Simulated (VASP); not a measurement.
Wanted: the native input for a VASP 6.6.1 run.

* Task: single point
* Functional: PBE
* Potentials or basis: VASP PAW PBE potentials, release 64 (Ga_d, F)
* Cutoff: 600 eV
* k mesh: 9 × 9 × 7
* Occupations: fermi-dirac, width 0.05 eV
* Spin: no spin polarisation
* Dipole correction: no
* Further INCAR settings: ALGO = Normal; EDIFF = 1e-06; NBANDS = 17

The structure of GaF lies in POSCAR:

```
GaF
1.0
    2.8876551000      0.0000000000      0.0000000000
    0.0000000000      2.8876551000      0.0000000000
    0.0000000000      0.0000000000      3.9161309000
Ga F
1 1
Direct
   -0.0139920000      0.0152780000      0.0104330000
    0.5046560000      0.5087250000      0.5136840000
```

This cell differs from its parent crystal: atoms moved at random.

The input as run:

INCAR

```
SYSTEM = GaF
  ALGO = Normal
  EDIFF = 1E-6
  ENCUT = 600
  GGA = PE
  GGA_COMPAT = .False.
  ISIF = 2
  ISMEAR = -1
  LASPH = .True.
  LCHARG = .False.
  LREAL = .False.
  LWAVE = .False.
  NBANDS = 17
  NELM = 120
  PREC = Accurate
  SIGMA = 0.05
```

KPOINTS

```
k-points
0
Gamma
  9 9 7
  0 0 0
```

Potentials or basis: VASP PAW PBE potentials, release 64 (Ga_d, F).

Launch:

```sh
$ cat potpaw_PBE.64/Ga_d/POTCAR potpaw_PBE.64/F/POTCAR > POTCAR
$ mpirun -np 1 vasp_std > vasp.out
```

Results of the run:

```json
{
  "Pressure": "-4.0 GPa",
  "Largest force": "0.063 eV/Å",
  "Band gap on the k mesh": "0.32 eV (least direct gap 1.57 eV)"
}
```

Caveat: the cell differs from its parent crystal (atoms moved at random); the cell stands under tension; an odd mesh through Γ misses points on the zone boundary, where band edges can lie.

It took 2.7 min on 1 thread of Intel Xeon 8259CL (shared host), peak memory 0.3 GiB.
